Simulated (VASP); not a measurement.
# BAs in VASP: single point with PBEsol+D4

Aim: the single point of BAs with PBEsol+D4.

Everything below comes from runs of VASP 6.6.1. Logs are shortened: lines on timing, memory, paths and dates and some standing lists are left out, and cuts for length are marked.

**1. The cell of the first run**

The cell holds a slab with vacuum, 2 atoms: a = 3.357 Å, b = 3.357 Å, c = 21.680 Å, α = 90.00°, β = 90.00°, γ = 120.00°.

**2. Single point, PBEsol+D4**

Input file INCAR:

```
SYSTEM = BAs
PREC     = Accurate       ! precision mode
ENCUT    = 420            ! plane-wave cutoff, eV
EDIFF    = 1E-6           ! SCF threshold, eV
ISMEAR   = 0              ! smearing method
SIGMA    = 0.04           ! smearing width, eV
LREAL    = .False.        ! projectors in reciprocal space
LASPH    = .True.         ! aspherical terms in the spheres
NELM     = 120            ! most SCF steps
ALGO     = Normal         ! electronic algorithm
ISIF     = 2              ! what is computed and relaxed
LWAVE    = .False.        ! write WAVECAR
LCHARG   = .False.        ! write CHGCAR
LDIPOL   = .True.       
IDIPOL   = 3            
DIPOL    = 0.5 0.5 0.660
GGA      = PS             ! functional
IVDW     = 13             ! dispersion correction
NBANDS   = 11             ! bands
GGA_COMPAT= .False.      
NELMDL   = -8
```

Input file KPOINTS:

```
regular mesh
0
Gamma
  12 12 1
  0 0 0
```

Input file POSCAR:

```
BAs
1.0
    3.3565409011      0.0000000000      0.0000000000
   -1.6782704506      2.9068496892      0.0000000000
    0.0000000000      0.0000000000     21.6800000000
B As
1 1
Direct
    0.3333333333      0.6666666667      0.6607085661
    0.0000000000      0.0000000000      0.6584804241
```

Potentials or basis: VASP PAW PBE potentials, release 64 (B, As).

Command:

```
$ cat potpaw_PBE.64/B/POTCAR potpaw_PBE.64/As/POTCAR > POTCAR
$ mpirun -np 1 vasp_std > vasp.out
```

OUTCAR:

```text
SYSTEM = BAs
   PREC = Accurate
   ENCUT = 420
   EDIFF = 1E-6
   ISMEAR = 0
   LREAL = .False.
   LASPH = .True.
   NELM = 120
   ISIF = 2
   GGA = PS
   IVDW = 13
   NELMDL = -8

 ion  position               nearest neighbor table
   1  0.333  0.667  0.661-   2 1.94   2 1.94   2 1.94
   2  0.000  0.000  0.658-   1 1.94   1 1.94   1 1.94

  LATTYP: Found a hexagonal cell.
 ALAT       =     3.3565409011
 C/A-ratio  =     6.4590304837

  Lattice vectors:

 A1 = (   3.3565409011,   0.0000000000,   0.0000000000)
 A2 = (  -1.6782704506,   2.9068496892,   0.0000000000)
 A3 = (   0.0000000000,   0.0000000000,  21.6800000000)

Analysis of symmetry for initial positions (statically):
=====================================================================
 Subroutine PRICEL returns:
 Original cell was already a primitive cell.

 Routine SETGRP: Setting up the symmetry group for a
 hexagonal supercell.

 Subroutine GETGRP returns: Found  6 space group operations
 (whereof  6 operations were pure point group operations)
 out of a pool of 24 trial point group operations.

The static configuration has the point symmetry C_3v.

Analysis of symmetry for dynamics (positions and initial velocities):
=====================================================================
 Subroutine PRICEL returns:
 Original cell was already a primitive cell.

 Routine SETGRP: Setting up the symmetry group for a
 hexagonal supercell.

 Subroutine GETGRP returns: Found  6 space group operations
 (whereof  6 operations were pure point group operations)
 out of a pool of 24 trial point group operations.

The dynamic configuration has the point symmetry C_3v.

 Subroutine INISYM returns: Found  6 space group operations
 (whereof  6 operations are pure point group operations),
 and found     1 'primitive' translations

----------------------------------------------------------------------------------------

                                     Primitive cell

  volume of cell :     211.5309

  direct lattice vectors                    reciprocal lattice vectors
     3.356540901  0.000000000  0.000000000     0.297925760  0.172007518  0.000000000
    -1.678270451  2.906849689  0.000000000     0.000000000  0.344015036  0.000000000
     0.000000000  0.000000000 21.680000000     0.000000000  0.000000000  0.046125461

  length of vectors
     3.356540901  3.356540901 21.680000000     0.344015036  0.344015036  0.046125461

  position of ions in fractional coordinates (direct lattice)
     0.333333333  0.666666667  0.660708566
     0.000000000  0.000000000  0.658480424

  ion indices of the primitive-cell ions
   primitive index   ion index
                 1           1
                 2           2

----------------------------------------------------------------------------------------

 KPOINTS: regular mesh

Automatic generation of k-mesh.
 Grid dimensions read from file:
 generate k-points for:   12   12    1

 Generating k-lattice:

  Cartesian coordinates                     Fractional coordinates (reciprocal lattice)
     0.024827147  0.014333960  0.000000000     0.083333333  0.000000000  0.000000000
     0.000000000  0.028667920  0.000000000     0.000000000  0.083333333  0.000000000
     0.000000000  0.000000000  0.046125461     0.000000000  0.000000000  1.000000000

  Length of vectors
     0.028667920  0.028667920  0.046125461

  Shift w.r.t. Gamma in fractional coordinates (k-lattice)
     0.000000000  0.000000000  0.000000000

 Subroutine IBZKPT returns following result:
 ===========================================

 Found     19 irreducible k-points:

 Following reciprocal coordinates:
            Coordinates               Weight
  0.000000  0.000000  0.000000      1.000000
  0.083333 -0.000000  0.000000      6.000000
  0.166667 -0.000000  0.000000      6.000000
  0.250000 -0.000000  0.000000      6.000000
  0.333333 -0.000000  0.000000      6.000000
  0.416667 -0.000000  0.000000      6.000000
[... 11 lines left out ...]
  0.333333  0.250000  0.000000     12.000000
  0.333333  0.333333  0.000000      2.000000
   k-points           NKPTS =     19   k-points in BZ     NKDIM =     19   number of bands    NBANDS=     11
   number of dos      NEDOS =    301   number of ions     NIONS =      2
   total plane-waves  NPLWV =  86400
   dimension x,y,z NGX =    24 NGY =   24 NGZ =  150
   dimension x,y,z NGXF=    48 NGYF=   48 NGZF=  300
   ions per type =               1   1
   NGX,Y,Z   is equivalent  to a cutoff of  11.89, 11.89, 11.50 a.u.
   NGXF,Y,Z  is equivalent  to a cutoff of  23.77, 23.77, 23.00 a.u.
 SYSTEM =  BAs
   PREC   = accura    normal or accurate (medium, high low for compatibility)
   ISTART =      0    job   : 0-new  1-cont  2-samecut
   ICHARG =      2    charge: 1-file 2-atom 10-const
   ISPIN  =      1    spin polarized calculation?
   LNONCOLLINEAR =      F non collinear calculations
   LSORBIT =      F    spin-orbit coupling
   LASPH  =      T    aspherical Exc in radial PAW
   ENCUT  =  420.0 eV  30.87 Ry    5.56 a.u.   5.61  5.61 36.23*2*pi/ulx,y,z
   NELM   =    120;   NELMIN=  2; NELMDL= -8     # of ELM steps
   EDIFF  = 0.1E-05   stopping-criterion for ELM
   LREAL  =      F    real-space projection
   EDIFFG = 0.1E-04   stopping-criterion for IOM
   NSW    =      0    number of steps for IOM
   IBRION =     -1    ionic relax: 0-MD 1-quasi-New 2-CG
   NFREE  =      0    steps in history (QN), initial steepest desc. (CG)
   ISIF   =      2    stress and relaxation
   ISYM   =      2    0-nonsym 1-usesym 2-fastsym
   POTIM  = 0.5000    time-step for ionic-motion
   TEBEG  =    0.0;   TEEND  =   0.0 temperature during run
   PSTRESS=    0.0 pullay stress
   NELECT =       8.0000    total number of electrons
   NUPDOWN=      -1.0000    fix difference up-down
   EMIN   =  10.00;   EMAX   =-10.00  energy-range for DOS
   EFERMI =   0.00;   METHOD = LEGACY
   ISMEAR =     0;   SIGMA  =   0.04  broadening in eV -4-tet -1-fermi 0-gaus
   EFERMI_NEDOS =   21; number of points for ismear=-14 and -15
   IALGO  =     38    algorithm
   IMIX   =      4    mixing-type and parameters
     AMIX     =   0.40;   BMIX     =  1.00
     AMIX_MAG =   1.60;   BMIX_MAG =  1.00
  volume/ion in A,a.u.               =     105.77       713.74
  Fermi-wavevector in a.u.,A,eV,Ry     =   0.549516  1.038434  4.108520  0.301968
  Thomas-Fermi vector in A             =   1.580680
   LORBIT       =      0    0 simple, 1 ext, 2 COOP (PROOUT), +10 PAW based schemes
   GGA     = PS    functional components
   LHFCALC =     F    Hartree Fock is set to
   AEXX    =    0.0000 exact exchange contribution
   IVDW    =    13    specifies the selected vdW correction
   LEPSILON=     F    determine dielectric tensor
   LRPA    =     F    only Hartree local field effects (RPA)
 non-spin polarized calculation
 Gauss-broadening in eV      SIGMA  =   0.04
  energy-cutoff  :      420.00
  volume of cell :      211.53
 maximum number of plane-waves:      4189
 NGX is ok and might be reduce to    24
   NGX = 11   NGY = 11   NGZ = 73

 dipolmoment           0.000000      0.000000     -0.000000 electrons x Angstroem

 number of electron       7.9999999 magnetization

 dipolmoment           0.000000      0.000000      0.002279 electrons x Angstroem

 Free energy of the ion-electron system (eV)
  ---------------------------------------------------
  ext. energy  EPLUGINS =         0.00000000
  ---------------------------------------------------
  free energy    TOTEN  =       -11.24636974 eV

  energy without entropy =      -11.24636974  energy(sigma->0) =      -11.24636974

 E-fermi :  -3.3541     XC(G=0):  -1.9987

 val. band max:       -3.5797115381   @ k =   0.3333   0.3333   0.0000
 cond. band min:      -2.8433506241   @ k =   0.3333   0.3333   0.0000
 fundamental gap:      0.7363609140
 Fermi energy:        -3.3541416193

 k-point     1 :       0.0000    0.0000    0.0000
  band No.  band energies     occupation
      1     -17.5205      2.00000
      2      -7.6178      2.00000
      3      -5.0576      2.00000
      4      -5.0576      2.00000
      5       0.1143      0.00000
      6       0.5359      0.00000
      7       1.1803      0.00000
      8       1.2993      0.00000
      9       1.2993      0.00000
     10       1.4688      0.00000
     11       2.2816      0.00000

 k-point     2 :       0.0833   -0.0000    0.0000
  band No.  band energies     occupation
      1     -17.4222      2.00000
      2      -7.5065      2.00000
      3      -5.6933      2.00000
      4      -5.2764      2.00000
      5       0.2324      0.00000
      6       0.5835      0.00000
      7       1.2998      0.00000
      8       1.5811      0.00000
      9       1.6683      0.00000
     10       1.7318      0.00000
     11       2.3980      0.00000

 k-point     3 :       0.1667   -0.0000    0.0000
  band No.  band energies     occupation
      1     -17.1309      2.00000
      2      -7.1763      2.00000
      3      -7.0865      2.00000
      4      -5.7812      2.00000
      5       0.1874      0.00000
      6       0.6057      0.00000
      7       1.6491      0.00000
      8       1.9567      0.00000
      9       2.5425      0.00000
     10       2.8367      0.00000
     11       2.8719      0.00000
[... 197 lines left out ...]
 k-point    18 :       0.3333    0.2500    0.0000
  band No.  band energies     occupation
      1     -14.7271      2.00000
      2     -11.4413      2.00000
      3      -9.3056      2.00000
      4      -4.0892      2.00000
      5      -2.3604      0.00000
      6       2.4993      0.00000
      7       3.0570      0.00000
      8       4.2678      0.00000
      9       5.0962      0.00000
     10       5.8334      0.00000
     11       6.0271      0.00000

 k-point    19 :       0.3333    0.3333    0.0000
  band No.  band energies     occupation
      1     -14.5391      2.00000
      2     -11.4877      2.00000
      3      -9.6981      2.00000
      4      -3.5797      2.00000
      5      -2.8434      0.00000
      6       2.7447      0.00000
      7       3.1963      0.00000
      8       4.9215      0.00000
      9       5.7106      0.00000
     10       6.1174      0.00000
     11       6.5625      0.00000

------------------------ aborting loop because EDIFF is reached ----------------------------------------

 vacuum level on the upper side and lower side of the slab       (xc-potential included)         0.011        -0.030

  DFT-D4 for vdW energy calculation

  Edisp (eV):   -0.14963

  FORCE on cell =-STRESS in cart. coord.  units (eV):
  Direction    XX          YY          ZZ          XY          YZ          ZX
  --------------------------------------------------------------------------------------
  -------------------------------------------------------------------------------------
  Total       0.25219     0.25219    -0.01004    -0.00000     0.00000     0.00000
  in kB       1.91014     1.91014    -0.07601    -0.00000     0.00000     0.00000
  external pressure =        1.25 kB  Pullay stress =        0.00 kB

 VOLUME and BASIS-vectors are now :
 -----------------------------------------------------------------------------
  energy-cutoff  :      420.00
  volume of cell :      211.53
      direct lattice vectors                 reciprocal lattice vectors
     3.356540901  0.000000000  0.000000000     0.297925760  0.172007518  0.000000000
    -1.678270451  2.906849689  0.000000000     0.000000000  0.344015036  0.000000000
     0.000000000  0.000000000 21.680000000     0.000000000  0.000000000  0.046125461

 POSITION                                       TOTAL-FORCE (eV/Angst)
 -----------------------------------------------------------------------------------
     -0.00000      1.93790     14.32416         0.000000      0.000000     -0.062571
      0.00000      0.00000     14.27586        -0.000000      0.000000      0.062571
 -----------------------------------------------------------------------------------
    total drift:                               -0.000000      0.000000      0.000042

  FREE ENERGIE OF THE ION-ELECTRON SYSTEM (eV)
  ---------------------------------------------------
  free  energy   TOTEN  =       -11.3959964047 eV

  energy  without entropy=      -11.3959964047  energy(sigma->0) =      -11.39599640

 vacuum level on the upper side and lower side of the slab         1.379         1.337
```

Wall time 66 s (1 thread of AMD EPYC 7R43 (Zen 3), shared host); peak memory 0.22 GiB.

What came out:

* Free energy: -11.3960 eV
* Largest force: 0.063 eV/Å
* Band gap on the k mesh: 0.74 eV
* Dispersion energy per atom: -0.075 eV

Forces in eV/Å, atoms in the order of the input:
```
B    0.000  0.000 -0.063
As   0.000  0.000  0.063
```

Levels at points of the mesh, in eV from the valence-band top:
| k point | band 1 | band 2 | band 3 | band 4 | band 5 | band 6 | band 7 | band 8 | band 9 |
| --- | --- | --- | --- | --- | --- | --- | --- | --- | --- |
| (0.00, 0.00, 0.00) | -13.94 | -4.04 | -1.48 | -1.48 | 3.69 | 4.12 | 4.76 | 4.88 | 4.88 |
| (0.50, 0.00, 0.00) | -11.47 | -8.29 | -3.61 | -1.07 | 1.42 | 2.56 | 7.59 | 8.20 | 8.67 |

Caveat: the PAW data sets were made with another functional, which shifts forces and pressure a little.
